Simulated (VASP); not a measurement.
# Mn (Pm-3m) in VASP: notebook

The runs below take Mn through single point, with PBE.

Program: VASP 6.6.1. These are calculated values, not measurements. Logs are shortened: lines on timing, memory, paths and dates and some standing lists are left out, and cuts for length are marked.

**1. The cell of the first run**

Symmetry: Pm-3m, No. 221, cubic system. Conventional cell: a = 2.268 Å, b = 2.268 Å, c = 2.268 Å, α = 90.00°, β = 90.00°, γ = 90.00°. Mn (site symmetry m-3m) has 6 Mn at 2.27 Å within 3.0 Å.

This isn't the form of Mn at room conditions, which is a 58-atom cubic cell.

**2. Single point, PBE**

INCAR reads:

```
SYSTEM = Mn
PREC = Accurate ; ENCUT = 520
EDIFF = 1E-7 ; ISMEAR = -1
SIGMA = 0.06122561905347299 ; LREAL = .False.
LASPH = .True. ; NELM = 60
ALGO = Normal ; ISIF = 2
LWAVE = .False. ; LCHARG = .False.
GGA = PE ; NBANDS = 12
```

KPOINTS reads:

```
Automatic mesh
0
Gamma
  47 47 47
  0 0 0
```

POSCAR reads:

```
Mn
1.0
    2.2680648765      0.0000000000      0.0000000000
    0.0000000000      2.2680648765      0.0000000000
    0.0000000000      0.0000000000      2.2680648765
Mn
1
Direct
    0.0000000000      0.0000000000      0.0000000000
```

Potentials or basis: VASP PAW PBE potentials, release 64 (Mn_pv).

On the command line:

```console
$ cat potpaw_PBE.64/Mn_pv/POTCAR > POTCAR
$ mpirun -np 1 vasp_std > vasp.out
```

OUTCAR:

```text
SYSTEM = Mn
   PREC = Accurate
   ENCUT = 520
   EDIFF = 1E-7
   ISMEAR = -1
   LREAL = .False.
   LASPH = .True.
   NELM = 60
   ISIF = 2
   GGA = PE

 ion  position               nearest neighbor table
   1  0.000  0.000  0.000-

  LATTYP: Found a simple cubic cell.
 ALAT       =     2.2680648765

  Lattice vectors:

 A1 = (   2.2680648765,   0.0000000000,   0.0000000000)
 A2 = (   0.0000000000,   2.2680648765,   0.0000000000)
 A3 = (   0.0000000000,   0.0000000000,   2.2680648765)

Analysis of symmetry for initial positions (statically):
=====================================================================
 Subroutine PRICEL returns:
 Original cell was already a primitive cell.

 Routine SETGRP: Setting up the symmetry group for a
 simple cubic supercell.

 Subroutine GETGRP returns: Found 48 space group operations
 (whereof 48 operations were pure point group operations)
 out of a pool of 48 trial point group operations.

The static configuration has the point symmetry O_h .

Analysis of symmetry for dynamics (positions and initial velocities):
=====================================================================
 Subroutine PRICEL returns:
 Original cell was already a primitive cell.

 Routine SETGRP: Setting up the symmetry group for a
 simple cubic supercell.

 Subroutine GETGRP returns: Found 48 space group operations
 (whereof 48 operations were pure point group operations)
 out of a pool of 48 trial point group operations.

The dynamic configuration has the point symmetry O_h .

 Subroutine INISYM returns: Found 48 space group operations
 (whereof 48 operations are pure point group operations),
 and found     1 'primitive' translations

----------------------------------------------------------------------------------------

                                     Primitive cell

  volume of cell :      11.6672

  direct lattice vectors                    reciprocal lattice vectors
     2.268064876  0.000000000  0.000000000     0.440904495  0.000000000  0.000000000
     0.000000000  2.268064876  0.000000000     0.000000000  0.440904495  0.000000000
     0.000000000  0.000000000  2.268064876     0.000000000  0.000000000  0.440904495

  length of vectors
     2.268064876  2.268064876  2.268064876     0.440904495  0.440904495  0.440904495

  position of ions in fractional coordinates (direct lattice)
     0.000000000  0.000000000  0.000000000
[... 81 lines left out ...]
   NFREE  =      0    steps in history (QN), initial steepest desc. (CG)
   ISIF   =      2    stress and relaxation
   ISYM   =      2    0-nonsym 1-usesym 2-fastsym
   POTIM  = 0.5000    time-step for ionic-motion
   TEBEG  =    0.0;   TEEND  =   0.0 temperature during run
   PSTRESS=    0.0 pullay stress
   NELECT =      13.0000    total number of electrons
   NUPDOWN=      -1.0000    fix difference up-down
   EMIN   =  10.00;   EMAX   =-10.00  energy-range for DOS
   EFERMI =   0.00;   METHOD = LEGACY
   ISMEAR =    -1;   SIGMA  =   0.06  broadening in eV -4-tet -1-fermi 0-gaus
   EFERMI_NEDOS =   21; number of points for ismear=-14 and -15
   IALGO  =     38    algorithm
   IMIX   =      4    mixing-type and parameters
     AMIX     =   0.40;   BMIX     =  1.00
     AMIX_MAG =   1.60;   BMIX_MAG =  1.00
  volume/ion in A,a.u.               =      11.67        78.73
  Fermi-wavevector in a.u.,A,eV,Ry     =   1.697203  3.207249 39.191558  2.880498
  Thomas-Fermi vector in A             =   2.777927
   LORBIT       =      0    0 simple, 1 ext, 2 COOP (PROOUT), +10 PAW based schemes
   GGA     = PE    functional components
   LHFCALC =     F    Hartree Fock is set to
   AEXX    =    0.0000 exact exchange contribution
   IVDW    =     0    specifies the selected vdW correction
   LEPSILON=     F    determine dielectric tensor
   LRPA    =     F    only Hartree local field effects (RPA)
 non-spin polarized calculation
  energy-cutoff  :      520.00
  volume of cell :       11.67
 maximum number of plane-waves:       322
 NGX is ok and might be reduce to    18
   NGX =  9   NGY =  9   NGZ =  9

 number of electron      13.0000027 magnetization

 Free energy of the ion-electron system (eV)
  ---------------------------------------------------
  ext. energy  EPLUGINS =         0.00000000
  ---------------------------------------------------
  free energy    TOTEN  =        -8.06661554 eV

  energy without entropy =       -8.04438151  energy(sigma->0) =       -8.05549852

 E-fermi :   9.7377     XC(G=0): -13.4026

 val. band max:        9.7374099165   @ k =   0.2979   0.2128   0.0851
 cond. band min:       9.7388830217   @ k =   0.4255   0.3830   0.2553
 fundamental gap:      0.0014731052
 Fermi energy:         9.7377234723

 k-point     1 :       0.0000    0.0000    0.0000
  band No.  band energies     occupation
      1     -37.9789      2.00000
      2     -37.9789      2.00000
      3     -37.9789      2.00000
      4       1.6425      2.00000
      5       5.9673      2.00000
      6       5.9673      2.00000
      7      11.4361      0.00000
      8      11.4361      0.00000
      9      11.4361      0.00000
     10      30.3593      0.00000
     11      30.3593      0.00000
     12      30.3593      0.00000
[... 331 lines left out ...]
 k-point    24 :       0.4894    0.0000    0.0000
  band No.  band energies     occupation
      1     -38.9029      2.00000
      2     -37.8972      2.00000
      3     -37.8972      2.00000
      4       6.0509      2.00000
      5       6.7055      2.00000
      6       8.6684      2.00000
      7       9.5695      1.87952
      8       9.5695      1.87952
      9      11.6037      0.00000
     10      16.5409      0.00000
     11      32.3285      0.00000
     12      36.8270      0.00000

 [... further k-points ...]

------------------------ aborting loop because EDIFF is reached ----------------------------------------

  FORCE on cell =-STRESS in cart. coord.  units (eV):
  Direction    XX          YY          ZZ          XY          YZ          ZX
  --------------------------------------------------------------------------------------
  -------------------------------------------------------------------------------------
  Total        0.3386230      0.3386230      0.3386230      0.0000000      0.0000000     -0.0000000
  in kB       46.5008264     46.5008264     46.5008264      0.0000000      0.0000000     -0.0000000
  external PRESSURE =      46.5008264 kB  Pullay stress =       0.0000000 kB

 VOLUME and BASIS-vectors are now :
 -----------------------------------------------------------------------------
  energy-cutoff  :      520.00
  volume of cell :       11.67
      direct lattice vectors                 reciprocal lattice vectors
     2.268064876  0.000000000  0.000000000     0.440904495  0.000000000  0.000000000
     0.000000000  2.268064876  0.000000000     0.000000000  0.440904495  0.000000000
     0.000000000  0.000000000  2.268064876     0.000000000  0.000000000  0.440904495

 POSITION                                       TOTAL-FORCE (eV/Angst)
 -----------------------------------------------------------------------------------
      0.00000      0.00000      0.00000         0.000000      0.000000      0.000000
 -----------------------------------------------------------------------------------
    total drift:                                0.000000      0.000000      0.000000

  FREE ENERGIE OF THE ION-ELECTRON SYSTEM (eV)
  ---------------------------------------------------
  free  energy   TOTEN  =        -8.0666155369 eV

  energy  without entropy=       -8.0443815075  energy(sigma->0) =       -8.05549852
```

Run time: 4.6 min. Hardware: 1 thread of Intel Xeon 8259CL, shared host; peak memory 0.44 GiB.

What came out:

| Property | Result |
| --- | --- |
| Free energy | -8.0666 eV |
| Pressure | 4.7 GPa |
| Band gap on the k mesh | zero (an odd number of electrons rules out a gap without spin polarisation) |

Levels at points of the mesh, in eV from the Fermi level:
```tsv
k point	band 4	band 5	band 6	band 7	band 8	band 9	band 10	band 11
(0.00, 0.00, 0.00)	-8.10	-3.77	-3.77	1.70	1.70	1.70	20.62	20.62
```

Caveat: the cell stands under pressure; the run has no spin polarisation. Spin polarisation is off, so any magnetic state and its effect on volume and gap are missing.

**3. Single point, PBE**

This run uses another cell than the first one, of 12.62 Å³/atom.

INCAR reads:

```
  PREC = Accurate
  ENCUT = 520
  EDIFF = 1E-6
  ISMEAR = -1
  SIGMA = 0.06122561905347299
  LREAL = False
  LASPH = True
  NELM = 80
  ALGO = Normal
  ISIF = 2
  LWAVE = False
  LCHARG = False
  GGA = PE
  NBANDS = 12
```

KPOINTS reads:

```
Automatic mesh
0
Gamma
  47 47 47
```

POSCAR reads:

```
Mn
1.0
    2.3281738287      0.0000000000      0.0000000000
    0.0000000000      2.3281738287      0.0000000000
    0.0000000000      0.0000000000      2.3281738287
Mn
1
Direct
    0.0000000000      0.0000000000      0.0000000000
```

Potentials or basis: VASP PAW PBE potentials, release 64 (Mn_pv).

On the command line:

```console
$ cat potpaw_PBE.64/Mn_pv/POTCAR > POTCAR
$ mpirun -np 1 vasp_std > vasp.out
```

It took 2.4 min on 1 thread of Intel Xeon Platinum 8375C at 2.90GHz (Ice Lake), shared host; peak memory 0.46 GiB.

Results (log left out):

```yaml
Free_energy: -8.0452 eV
Pressure: -10.8 GPa
Band_gap_on_the_k_mesh: zero (an odd number of electrons rules out a gap without spin polarisation)
```

Levels at points of the mesh, in eV from the Fermi level:
```csv
k point,band 3,band 4,band 5,band 6,band 7,band 8,band 9,band 10,band 11,band 12
"(0.00, 0.00, 0.00)",-47.74,-7.72,-3.40,-3.40,1.52,1.52,1.52,19.63,19.63,19.63
```

Caveat: the cell stands under tension; the run has no spin polarisation. Spin polarisation is off, so any magnetic state and its effect on volume and gap are missing.
